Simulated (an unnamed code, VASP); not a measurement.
# TiAl: VASP beside the unnamed code

The input INCAR:

```
SYSTEM = TiAl
PREC = Accurate
ENCUT = 520
EDIFF = 1E-6
ISMEAR = 0
SIGMA = 0.15
LREAL = .FALSE.
LASPH = .TRUE.
NELM = 60
ALGO = Fast
ISIF = 2
LWAVE = .FALSE.
LCHARG = .FALSE.
NBANDS = 14
```

The input KPOINTS:

```
regular mesh
0
G
  21 21 12
  0 0 0
```

File POSCAR:

```
TiAl
1.0
    2.8490138039      0.0000000000      0.0000000000
   -1.4245069020      2.4673183299      0.0000000000
    0.0000000000      0.0000000000      4.6504521693
Ti Al
1 1
Direct
    0.0000000000      0.0000000000      0.0000000000
    0.3333333333      0.6666666667      0.5000000000
```

Input for the unnamed code:

```yaml
crystal:
  lattice:
    - [2.8490138039, 0.0, 0.0]
    - [-1.424506902, 2.4673183299, 0.0]
    - [0.0, 0.0, 4.6504521693]
  atoms:
    - { symbol: Ti, position: [0.0, 0.0, 0.0] }
    - { symbol: Al, position: [0.3333333333, 0.6666666667, 0.5] }
basis:
  ecutwfc: 520.0
kpoints:
  mp_grid: { grid: [21, 21, 12] }
hamiltonian:
  xc: lda
  pseudopotentials: { kind: paw, paw: { folder: soft_1 } }
scf:
  occupations: { method: gaussian, width: 0.15 }
  lower_state_search: "off"
output:
  forces: true
  stress: true
  eigenvalues: true
```

Alike in both runs: task single point; functional LDA; k mesh 21 × 21 × 12; occupations gaussian, width 0.15 eV; no spin polarisation.

```csv
,VASP,unnamed code
version,VASP 6.6.1,unnamed code
potentials or method,"VASP PAW LDA potentials, release 64 (Ti_sv, Al)","scalar-relativistic, plane waves, PAW"
plane-wave cutoff (eV),520,520
valence electrons in the cell,15,15
```

```tsv
	VASP	unnamed code	unnamed code less VASP
gap on the k mesh at the Fermi level (eV)	none	none	-
pressure (GPa)	-4.3	-4.3	+0.04
traceless stress, the component that is largest in VASP (GPa)	-0.53	-0.65	-0.115
```

The unnamed code warns that its potentials were made for another functional, while VASP's fit it. LDA's correlation is that of Perdew and Zunger in VASP and of Perdew and Wang (1992) in the unnamed code. A gap of «none» marks a metal or a gap that the smearing closes.

How long it took:

- unnamed code: 13 s of wall time on 2 threads of an Arm Neoverse N1, started by `dft run input.yaml --threads 2 --pin off --max-ram 4096MiB --backend cpu --events-out ev --progress --plain --runs-dir out`.

Each run was timed once on a shared host, so it is rough. A time includes anything else that the run computed. The unnamed code was a development build.
